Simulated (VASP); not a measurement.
B5W2, 7 atoms in the cell. Symmetry: R-3m, No. 166, trigonal system. Conventional cell: a = 3.011 Å, b = 3.011 Å, c = 20.930 Å, α = 90.00°, β = 90.00°, γ = 120.00°. B (site symmetry 3m) has 6 B at 1.78 to 1.92 Å and 4 W at 2.31 to 2.32 Å within 2.4 Å. Within 2.4 Å of B (site symmetry 3m) lie 3 B at 1.74 Å and 6 W at 2.34 to 2.35 Å. Within 2.4 Å of B (site symmetry -3m) lie 6 B at 1.78 Å. Within 3.2 Å of W (site symmetry 3m) lie 13 B at 2.31 to 2.59 Å and 7 W at 3.01 to 3.14 Å. 

| Quantity | Value |
| --- | --- |
| Program | VASP 6.6.1 |
| Task | single point |
| Functional | PBE |
| Potentials or basis | VASP PAW PBE potentials, release 64 (B, W_sv) |
| Cutoff | 520 eV |
| k mesh | 6 × 6 × 6 |
| Occupations | gaussian, width 0.1 eV |
| Spin | no spin polarisation |
| Dipole correction | no |
| Further INCAR settings | ALGO = Normal; EDIFF = 1e-06; NBANDS = 30 |

Potentials or basis: VASP PAW PBE potentials, release 64 (B, W_sv).

The run is started by

```console
$ cat potpaw_PBE.64/B/POTCAR potpaw_PBE.64/W_sv/POTCAR > POTCAR
$ mpirun -np 1 vasp_std > vasp.out
```

Hardware: 1 thread of Intel(R) Xeon(R) 6975P-C (Granite Rapids) (shared host).

Problem. How long does it take, and how much memory?

Solution. It took 96 s on 1 thread of Intel(R) Xeon(R) 6975P-C (Granite Rapids) (shared host), peak memory 0.4 GiB. Counts: scf iterations 13, k points 32.
